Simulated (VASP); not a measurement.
# HgH4Pt (F-43m) in VASP: single point with PBEsol

Aim: the single point of HgH4Pt with PBEsol.

Everything below comes from runs of VASP 6.6.1. Logs are shortened: lines on timing, memory, paths and dates and some standing lists are left out, and cuts for length are marked.

## Step 1: The cell of the first run

It takes space group F-43m (No. 216, cubic). The conventional cell has a = 6.106 Å, b = 6.106 Å, c = 6.106 Å, α = 90.00°, β = 90.00°, γ = 90.00°. Hg (site symmetry -43m) has 4 Pt at 2.64 Å and 24 H at 2.68 to 3.57 Å within 3.6 Å. Within 1.7 Å of H (site symmetry 3m) lie 3 H at 1.29 Å. Pt (site symmetry -43m) has 12 H at 2.49 Å and 4 Hg at 2.64 Å within 3.3 Å.

## Step 2: Single point, PBEsol

Contents of INCAR:

```
  PREC = Accurate
  ENCUT = 500
  EDIFF = 1E-6
  ISMEAR = -1
  SIGMA = 0.03
  LREAL = False
  LASPH = True
  NELM = 120
  ALGO = Normal
  ISIF = 2
  LWAVE = False
  LCHARG = True
  GGA = PS
  LELF = True
  LVHAR = True
  NBANDS = 22
  GGA_COMPAT = False
```

Contents of KPOINTS:

```
regular mesh
0
Gamma
  6 6 6
```

Contents of POSCAR:

```
HgH4Pt
1.0
    0.0000000000      3.0530258524      3.0530258524
    3.0530258524      0.0000000000      3.0530258524
    3.0530258524      3.0530258524      0.0000000000
Hg H Pt
1 4 1
Direct
    0.0000000000      0.0000000000      0.0000000000
    0.4252548794      0.7242353619      0.4252548794
    0.4252548794      0.4252548794      0.7242353619
    0.7242353619      0.4252548794      0.4252548794
    0.4252548794      0.4252548794      0.4252548794
    0.7500000000      0.7500000000      0.7500000000
```

Potentials or basis: VASP PAW PBE potentials, release 64 (Hg, H, Pt).

Started as:

```console
> cat potpaw_PBE.64/Hg/POTCAR potpaw_PBE.64/H/POTCAR potpaw_PBE.64/Pt/POTCAR > POTCAR
> mpirun -np 1 vasp_std > vasp.out
```

OUTCAR:

```text
PREC = Accurate
   ENCUT = 500
   EDIFF = 1E-6
   ISMEAR = -1
   LREAL = False
   LASPH = True
   NELM = 120
   ISIF = 2
   GGA = PS

 ion  position               nearest neighbor table
   1  0.000  0.000  0.000-   6 2.64   6 2.64   6 2.64   6 2.64
   2  0.425  0.724  0.425-
   3  0.425  0.425  0.724-
   4  0.724  0.425  0.425-
   5  0.425  0.425  0.425-
   6  0.750  0.750  0.750-   1 2.64   1 2.64   1 2.64   1 2.64

  LATTYP: Found a face centered cubic cell.
 ALAT       =     6.1060517048

  Lattice vectors:

 A1 = (   0.0000000000,   3.0530258524,   3.0530258524)
 A2 = (   3.0530258524,   0.0000000000,   3.0530258524)
 A3 = (   3.0530258524,   3.0530258524,   0.0000000000)

Analysis of symmetry for initial positions (statically):
=====================================================================
 Subroutine PRICEL returns:
 Original cell was already a primitive cell.

 Routine SETGRP: Setting up the symmetry group for a
 face centered cubic supercell.

 Subroutine GETGRP returns: Found 24 space group operations
 (whereof 24 operations were pure point group operations)
 out of a pool of 48 trial point group operations.

The static configuration has the point symmetry T_d .

Analysis of symmetry for dynamics (positions and initial velocities):
=====================================================================
 Subroutine PRICEL returns:
 Original cell was already a primitive cell.

 Routine SETGRP: Setting up the symmetry group for a
 face centered cubic supercell.

 Subroutine GETGRP returns: Found 24 space group operations
 (whereof 24 operations were pure point group operations)
 out of a pool of 48 trial point group operations.

The dynamic configuration has the point symmetry T_d .

 Subroutine INISYM returns: Found 24 space group operations
 (whereof 24 operations are pure point group operations),
 and found     1 'primitive' translations

----------------------------------------------------------------------------------------

                                     Primitive cell

  volume of cell :      56.9143

  direct lattice vectors                    reciprocal lattice vectors
     0.000000000  3.053025852  3.053025852    -0.163771951  0.163771951  0.163771951
     3.053025852  0.000000000  3.053025852     0.163771951 -0.163771951  0.163771951
     3.053025852  3.053025852  0.000000000     0.163771951  0.163771951 -0.163771951

  length of vectors
     4.317630567  4.317630567  4.317630567     0.283661340  0.283661340  0.283661340

  position of ions in fractional coordinates (direct lattice)
     0.000000000  0.000000000  0.000000000
     0.425254879  0.724235362  0.425254879
     0.425254879  0.425254879  0.724235362
     0.724235362  0.425254879  0.425254879
     0.425254879  0.425254879  0.425254879
     0.750000000  0.750000000  0.750000000

  ion indices of the primitive-cell ions
   primitive index   ion index
                 1           1
                 2           2
                 3           3
                 4           4
                 5           5
                 6           6

----------------------------------------------------------------------------------------

 KPOINTS: regular mesh

Automatic generation of k-mesh.
 Grid dimensions read from file:
 generate k-points for:    6    6    6

 Generating k-lattice:

  Cartesian coordinates                     Fractional coordinates (reciprocal lattice)
    -0.027295325  0.027295325  0.027295325     0.166666667  0.000000000  0.000000000
     0.027295325 -0.027295325  0.027295325     0.000000000  0.166666667  0.000000000
     0.027295325  0.027295325 -0.027295325     0.000000000  0.000000000  0.166666667

  Length of vectors
     0.047276890  0.047276890  0.047276890

  Shift w.r.t. Gamma in fractional coordinates (k-lattice)
     0.000000000  0.000000000  0.000000000

 Subroutine IBZKPT returns following result:
 ===========================================

 Found     16 irreducible k-points:

 Following reciprocal coordinates:
            Coordinates               Weight
  0.000000  0.000000  0.000000      1.000000
  0.166667  0.000000  0.000000      8.000000
  0.333333  0.000000  0.000000      8.000000
  0.500000  0.000000  0.000000      4.000000
  0.166667  0.166667  0.000000      6.000000
  0.333333  0.166667  0.000000     24.000000
[... 8 lines left out ...]
 -0.333333  0.333333  0.166667     24.000000
 -0.333333  0.500000  0.166667     12.000000
   k-points           NKPTS =     16   k-points in BZ     NKDIM =     16   number of bands    NBANDS=     22
   number of dos      NEDOS =    301   number of ions     NIONS =      6
   total plane-waves  NPLWV =  32768
   dimension x,y,z NGX =    32 NGY =   32 NGZ =   32
   dimension x,y,z NGXF=    64 NGYF=   64 NGZF=   64
   ions per type =               1   4   1
   NGX,Y,Z   is equivalent  to a cutoff of  12.32, 12.32, 12.32 a.u.
   NGXF,Y,Z  is equivalent  to a cutoff of  24.64, 24.64, 24.64 a.u.
 SYSTEM =  unknown system
   PREC   = accura    normal or accurate (medium, high low for compatibility)
   ISTART =      0    job   : 0-new  1-cont  2-samecut
   ICHARG =      2    charge: 1-file 2-atom 10-const
   ISPIN  =      1    spin polarized calculation?
   LNONCOLLINEAR =      F non collinear calculations
   LSORBIT =      F    spin-orbit coupling
   LASPH  =      T    aspherical Exc in radial PAW
   ENCUT  =  500.0 eV  36.75 Ry    6.06 a.u.   7.87  7.87  7.87*2*pi/ulx,y,z
   NELM   =    120;   NELMIN=  2; NELMDL= -5     # of ELM steps
   EDIFF  = 0.1E-05   stopping-criterion for ELM
   LREAL  =      F    real-space projection
   EDIFFG = 0.1E-04   stopping-criterion for IOM
   NSW    =      0    number of steps for IOM
   IBRION =     -1    ionic relax: 0-MD 1-quasi-New 2-CG
   NFREE  =      0    steps in history (QN), initial steepest desc. (CG)
   ISIF   =      2    stress and relaxation
   ISYM   =      2    0-nonsym 1-usesym 2-fastsym
   POTIM  = 0.5000    time-step for ionic-motion
   TEBEG  =    0.0;   TEEND  =   0.0 temperature during run
   PSTRESS=    0.0 pullay stress
   NELECT =      26.0000    total number of electrons
   NUPDOWN=      -1.0000    fix difference up-down
   EMIN   =  10.00;   EMAX   =-10.00  energy-range for DOS
   EFERMI =   0.00;   METHOD = LEGACY
   ISMEAR =    -1;   SIGMA  =   0.03  broadening in eV -4-tet -1-fermi 0-gaus
   EFERMI_NEDOS =   21; number of points for ismear=-14 and -15
   IALGO  =     38    algorithm
   IMIX   =      4    mixing-type and parameters
     AMIX     =   0.40;   BMIX     =  1.00
     AMIX_MAG =   1.60;   BMIX_MAG =  1.00
  volume/ion in A,a.u.               =       9.49        64.01
  Fermi-wavevector in a.u.,A,eV,Ry     =   1.260837  2.382636 21.629302  1.589709
  Thomas-Fermi vector in A             =   2.394326
   LORBIT       =      0    0 simple, 1 ext, 2 COOP (PROOUT), +10 PAW based schemes
   GGA     = PS    functional components
   LHFCALC =     F    Hartree Fock is set to
   AEXX    =    0.0000 exact exchange contribution
   IVDW    =     0    specifies the selected vdW correction
   LEPSILON=     F    determine dielectric tensor
   LRPA    =     F    only Hartree local field effects (RPA)
 non-spin polarized calculation
  energy-cutoff  :      500.00
  volume of cell :       56.91
 maximum number of plane-waves:      1464
   NGX = 15   NGY = 15   NGZ = 15

 number of electron      26.0000002 magnetization

 Free energy of the ion-electron system (eV)
  ---------------------------------------------------
  ext. energy  EPLUGINS =         0.00000000
  ---------------------------------------------------
  free energy    TOTEN  =       -15.10447627 eV

  energy without entropy =      -15.09840158  energy(sigma->0) =      -15.10143893

 E-fermi :   4.0434     XC(G=0): -11.1726

 val. band max:        4.0192893206   @ k =  -0.3333   0.3333   0.1667
 cond. band min:       4.3639651103   @ k =   0.3333   0.0000   0.0000
 fundamental gap:      0.3446757897
 Fermi energy:         4.0433524335

 k-point     1 :       0.0000    0.0000    0.0000
  band No.  band energies     occupation
      1      -8.0335      2.00000
      2      -3.1097      2.00000
      3      -3.1097      2.00000
      4      -3.1097      2.00000
      5      -3.0406      2.00000
      6      -3.0406      2.00000
[... 14 lines left out ...]
     21      12.3130      0.00000
     22      12.3130      0.00000

 k-point     2 :       0.1667    0.0000    0.0000
  band No.  band energies     occupation
      1      -7.7875      2.00000
      2      -3.2006      2.00000
      3      -3.2006      2.00000
      4      -3.1234      2.00000
      5      -2.9511      2.00000
      6      -2.9511      2.00000
[... 14 lines left out ...]
     21      13.1654      0.00000
     22      14.5482      0.00000

 k-point     3 :       0.3333    0.0000    0.0000
  band No.  band energies     occupation
      1      -7.2073      2.00000
      2      -3.3216      2.00000
      3      -3.2116      2.00000
      4      -3.2116      2.00000
      5      -2.9499      2.00000
      6      -2.9499      2.00000
[... 14 lines left out ...]
     21      14.4742      0.00000
     22      17.0630      0.00000
[... 276 lines left out ...]
 k-point    15 :      -0.3333    0.3333    0.1667
  band No.  band energies     occupation
      1      -6.8063      2.00000
      2      -3.3962      2.00000
      3      -3.3085      2.00000
      4      -3.0382      2.00000
      5      -2.9005      2.00000
      6      -2.4850      2.00000
[... 14 lines left out ...]
     21      16.9372      0.00000
     22      17.2479      0.00000

 k-point    16 :      -0.3333    0.5000    0.1667
  band No.  band energies     occupation
      1      -6.8176      2.00000
      2      -3.4174      2.00000
      3      -3.2079      2.00000
      4      -3.0037      2.00000
      5      -2.7968      2.00000
      6      -2.2689      2.00000
[... 14 lines left out ...]
     21      17.1501      0.00000
     22      17.6573      0.00000

------------------------ aborting loop because EDIFF is reached ----------------------------------------

  FORCE on cell =-STRESS in cart. coord.  units (eV):
  Direction    XX          YY          ZZ          XY          YZ          ZX
  --------------------------------------------------------------------------------------
  -------------------------------------------------------------------------------------
  Total        0.1888940      0.1888940      0.1888940     -0.0000000     -0.0000000     -0.0000000
  in kB        5.3174987      5.3174987      5.3174987     -0.0000000     -0.0000000     -0.0000000
  external PRESSURE =       5.3174987 kB  Pullay stress =       0.0000000 kB

 VOLUME and BASIS-vectors are now :
 -----------------------------------------------------------------------------
  energy-cutoff  :      500.00
  volume of cell :       56.91
      direct lattice vectors                 reciprocal lattice vectors
     0.000000000  3.053025852  3.053025852    -0.163771951  0.163771951  0.163771951
     3.053025852  0.000000000  3.053025852     0.163771951 -0.163771951  0.163771951
     3.053025852  3.053025852  0.000000000     0.163771951  0.163771951 -0.163771951

 POSITION                                       TOTAL-FORCE (eV/Angst)
 -----------------------------------------------------------------------------------
      0.00000      0.00000      0.00000        -0.000000     -0.000000     -0.000000
      3.50942      2.59663      3.50942         0.002120     -0.002120      0.002120
      3.50942      3.50942      2.59663         0.002120      0.002120     -0.002120
      2.59663      3.50942      3.50942        -0.002120      0.002120      0.002120
      2.59663      2.59663      2.59663        -0.002120     -0.002120     -0.002120
      4.57954      4.57954      4.57954        -0.000000     -0.000000     -0.000000
 -----------------------------------------------------------------------------------
    total drift:                                0.000000      0.000000      0.000000

  FREE ENERGIE OF THE ION-ELECTRON SYSTEM (eV)
  ---------------------------------------------------
  free  energy   TOTEN  =       -15.1044762669 eV

  energy  without entropy=      -15.0984015831  energy(sigma->0) =      -15.10143893
```

Wall time 10 s (1 thread of Intel Xeon 8481C, shared host); peak memory 0.18 GiB.

Results:

| Property | Result |
| --- | --- |
| Free energy | -15.1045 eV |
| Pressure | 0.5 GPa |
| Largest force | 0.004 eV/Å |
| Band gap on the k mesh | zero (bands 13 and 14 overlap by 3.14 eV) |

Forces on the atoms (eV/Å):
```
Hg   0.000  0.000  0.000
H    0.002 -0.002  0.002
H    0.002  0.002 -0.002
H   -0.002  0.002  0.002
H   -0.002 -0.002 -0.002
Pt   0.000  0.000  0.000
```

Caveat: the PAW data sets were made with another functional, which shifts forces and pressure a little; spin-orbit coupling is left out, which moves the levels of the heavy elements.

The gap in the log of VASP goes by the Fermi energy; the results here count the filled bands.